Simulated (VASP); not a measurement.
# Ca (Cmcm) in VASP: a series of runs, part 3 of 3

VASP 6.6.1. The steps go on from the part before.

## Step 5: Electric field gradients, PBEsol

This run uses another cell than the first one, of 43.57 Å³/atom.

INCAR

```
ALGO = Normal
EDIFF = 1E-8
ENCUT = 520
GGA = PS
ISIF = 2
ISMEAR = -1
LASPH = T
LCHARG = F
LEFG = T
LREAL = F
LWAVE = F
NBANDS = 17
NELM = 80
PREC = Accurate
SIGMA = 0.05
```

KPOINTS

```
k-points
0
Gamma
  8 8 4
```

POSCAR

```
Ca
1.0
    1.9712759950     -3.3954901800      0.0000000000
    1.9712759950      3.3954901800      0.0000000000
    0.0000000000      0.0000000000      6.5091117400
Ca
2
Direct
    0.8355866000      0.1644134000      0.2500000000
    0.1644134000      0.8355866000      0.7500000000
```

Potentials or basis: VASP PAW PBE potentials, release 64 (Ca_sv).

Launch:

```sh
$ cat potpaw_PBE.64/Ca_sv/POTCAR > POTCAR
$ mpirun -np 1 vasp_std > vasp.out
```

OUTCAR:

```text
EDIFF = 1E-8
   ENCUT = 520
   GGA = PS
   ISIF = 2
   ISMEAR = -1
   LASPH = T
   LREAL = F
   NELM = 80
   PREC = Accurate

 ion  position               nearest neighbor table
   1  0.836  0.164  0.250-
   2  0.164  0.836  0.750-

  LATTYP: Found a base centered orthorhombic cell.
 ALAT       =     3.9425519900
 B/A-ratio  =     1.7224834009
 C/A-ratio  =     1.6509894496

  Lattice vectors:

 A1 = (   1.9712759950,  -3.3954901800,   0.0000000000)
 A2 = (   1.9712759950,   3.3954901800,   0.0000000000)
 A3 = (   0.0000000000,   0.0000000000,   6.5091117400)

[... 692 lines left out ...]
  ---------------------------------------------------
  free  energy   TOTEN  =        -4.2546304190 eV

  energy  without entropy=       -4.2392065788  energy(sigma->0) =       -4.24691850

 Electric field gradients (V/A^2)
---------------------------------------------------------------------
 ion       V_xx      V_yy      V_zz      V_xy      V_xz      V_yz
---------------------------------------------------------------------
   1       2.329     3.003    -5.332    -0.000     0.000    -0.000
   2       2.329     3.003    -5.332    -0.000    -0.000     0.000
---------------------------------------------------------------------

 Electric field gradients after diagonalization (V/A^2)
 (convention: |V_zz| > |V_xx| > |V_yy|)
----------------------------------------------------------------------
 ion       V_xx      V_yy      V_zz     asymmetry (V_yy - V_xx)/ V_zz
----------------------------------------------------------------------
   1       3.003     2.329    -5.332       0.126
   2       3.003     2.329    -5.332       0.126
----------------------------------------------------------------------

           NMR quadrupolar parameters

 Cq : quadrupolar parameter    Cq=e*Q*V_zz/h
 eta: asymmetry parameters     (V_yy - V_xx)/ V_zz
 Q  : nuclear electric quadrupole moment in mb (millibarn)
----------------------------------------------------------------------
 ion       Cq(MHz)       eta       Q (mb)
----------------------------------------------------------------------
   1      -0.013       0.126       1.000
   2      -0.013       0.126       1.000
----------------------------------------------------------------------
```

OSZICAR:

```text
N       E                     dE             d eps       ncg     rms          rms(c)
DAV:   1     0.168126762899E+03    0.16813E+03   -0.10089E+04  2142   0.106E+03
DAV:   2     0.491227427032E+01   -0.16321E+03   -0.16139E+03  2404   0.314E+02
DAV:   3    -0.394741626742E+01   -0.88597E+01   -0.88106E+01  4122   0.524E+01
DAV:   4    -0.425568647509E+01   -0.30827E+00   -0.30764E+00  2773   0.102E+01
DAV:   5    -0.426837657675E+01   -0.12690E-01   -0.12677E-01  3585   0.139E+00    0.322E+00
DAV:   6    -0.425914762734E+01    0.92289E-02   -0.17089E-02  2767   0.133E+00    0.193E+00
DAV:   7    -0.425486409781E+01    0.42835E-02   -0.28199E-02  2551   0.186E+00    0.104E-01
DAV:   8    -0.425459995047E+01    0.26415E-03   -0.23135E-03  3584   0.330E-01    0.389E-02
DAV:   9    -0.425463161463E+01   -0.31664E-04   -0.16158E-04  3131   0.813E-02    0.147E-02
DAV:  10    -0.425463176890E+01   -0.15427E-06   -0.14010E-05  2857   0.317E-02    0.692E-03
DAV:  11    -0.425463015410E+01    0.16148E-05   -0.98217E-07  3380   0.101E-02    0.252E-03
DAV:  12    -0.425463036068E+01   -0.20657E-06   -0.69199E-08  2988   0.216E-03    0.279E-04
DAV:  13    -0.425463043662E+01   -0.75940E-07   -0.41885E-09  2252   0.593E-04    0.136E-04
DAV:  14    -0.425463041988E+01    0.16737E-07   -0.91154E-10  1932   0.225E-04    0.229E-05
DAV:  15    -0.425463041903E+01    0.84742E-09   -0.43518E-10  1868   0.118E-04
   1 F= -.42546304E+01 E0= -.42469185E+01  d E =-.154238E-01
```

stdout:

```text
POSCAR found type information on POSCAR Ca
 POSCAR found :  1 types and       2 ions
 scaLAPACK will be used
 -----------------------------------------------------------------------------
|                                                                             |
|                                                                             |
|     You enforced a specific xc type in the INCAR file but a different       |
|     I HOPE YOU KNOW WHAT YOU ARE DOING!                                     |
|                                                                             |
 -----------------------------------------------------------------------------

 LDA part: xc-table for (Slater+PW92), standard interpolation
 POSCAR, INCAR and KPOINTS ok, starting setup
 FFT: planning ... GRIDC
 FFT: planning ... GRID_SOFT
 FFT: planning ... GRID
 WAVECAR not read
 entering main loop
ion   1

ion   2
```

It took 91 s on 1 thread of Intel Xeon Platinum 8488C (Sapphire Rapids), shared host; peak memory 0.24 GiB.

What came out:

```yaml
Free_energy: -4.2546 eV
Pressure: -1.1 GPa
Largest_force: 0.016 eV/Å
Band_gap_on_the_k_mesh: zero (bands 10 and 11 overlap by 0.55 eV)
Largest_electric_field_gradient_by_atom: Ca -5.3 V/Å²
```

Forces on the atoms (eV/Å):
```
Ca   0.000  0.016  0.000
Ca   0.000 -0.016  0.000
```

Levels at points of the mesh, in eV from the Fermi level:
```tsv
k point	band 8	band 9	band 10	band 11	band 12	band 13
(0.00, 0.00, 0.00)	-22.93	-4.01	-1.07	-0.26	2.19	2.24
(0.50, 0.00, 0.00)	-22.95	-1.11	-0.68	0.23	0.39	1.34
(0.50, 0.50, 0.00)	-22.96	-1.08	-0.67	0.25	0.40	1.30
(0.00, 0.00, 0.50)	-22.95	-3.03	-3.03	1.34	1.34	2.23
(0.50, 0.00, 0.50)	-22.96	-0.67	-0.67	0.08	0.08	1.43
(0.50, 0.50, 0.50)	-22.96	-0.66	-0.66	0.12	0.12	1.41
```

Electric field gradients, principal values (V/Å²):
```
atom  least  middle  greatest (by size)
1 Ca  2.329   3.003              -5.332
2 Ca  2.329   3.003              -5.332
```

Caveat: without QUAD_EFG the Cq values of the log hold for a quadrupole moment of 1 mb, not for the nuclei; the PAW data sets were made with another functional, which shifts forces and pressure a little.

## Step 6: The runs side by side

| cell | k mesh | gap on the mesh (eV) | pressure (GPa) | largest force (eV/Å) |
| --- | --- | --- | --- | --- |
| a = 3.978, b = 3.978, c = 6.595 Å, angles 90.0, 90.0, 119.7°, 2 atoms | 11 × 11 × 6 | none | -1.6 | 0.02 |
| a = 3.926, b = 3.926, c = 6.509 Å, angles 90.0, 90.0, 119.7°, 2 atoms | 3 × 3 × 2 | none | -1.2 | 0.01 |
| a = 3.926, b = 3.926, c = 6.509 Å, angles 90.0, 90.0, 119.7°, 2 atoms | 6 × 6 × 3 | none | -1.0 | 0.02 |
| a = 3.926, b = 3.926, c = 6.509 Å, angles 90.0, 90.0, 119.7°, 2 atoms | 8 × 8 × 4 | none | -1.1 | 0.02 |

Alike in all rows: task electric field gradients; level PBEsol; potentials or basis VASP PAW PBE potentials, release 64 (Ca_sv); no spin polarisation; cutoff (eV) 520; smearing fermi-dirac 0.05 eV.

Caveats: some runs use coarse meshes; the PAW data sets were made with another functional, which shifts forces and pressure a little.

Absolute energies hang on the potentials; compare differences alone.
